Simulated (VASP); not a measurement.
Input of a VASP 6.6.1 run:

Contents of INCAR:

```
PREC = Accurate
ENCUT = 600
EDIFF = 1E-6
ISMEAR = -1
SIGMA = 0.1
LREAL = F
LASPH = T
NELM = 120
ALGO = Normal
ISIF = 2
LWAVE = F
LCHARG = T
GGA = CA
LELF = T
LVHAR = T
NBANDS = 11
GGA_COMPAT = F
```

KPOINTS

```
Automatic mesh
0
Gamma
  24 24 6
```

File POSCAR:

```
C
1.0
    1.7176779583      0.0000000000      0.0000000000
   -0.8588389791      1.4875527474      0.0000000000
    0.0000000000      0.0000000000      6.1319698009
C
2
Direct
    0.3333333333      0.6666666667      0.2500000000
    0.6666666667      0.3333333333      0.7500000000
```

Potentials or basis: VASP PAW LDA potentials, release 64 (C).

The run is started by

```sh
$ cat potpaw_LDA.64/C/POTCAR > POTCAR
$ mpirun -np 1 vasp_std > vasp.out
```

**Question.** Predict the band gap on the k mesh.

**Answer.** Zero (bands 4 and 5 overlap by 2.25 eV).

**Question.** What does it give for the pressure?

**Answer.** -8.1 GPa.

Stress tensor (GPa, compression positive):
```
-11.73   0.00   0.00
  0.00 -11.73   0.00
  0.00   0.00  -0.95
```

Caveat: the stress differs along the axes, from -12 to -1 GPa.

Timing: the LDA single point behind this (2 atoms in its input) needed 22 s on one MPI rank of Intel Xeon (Emerald Rapids). The host was shared with other jobs.
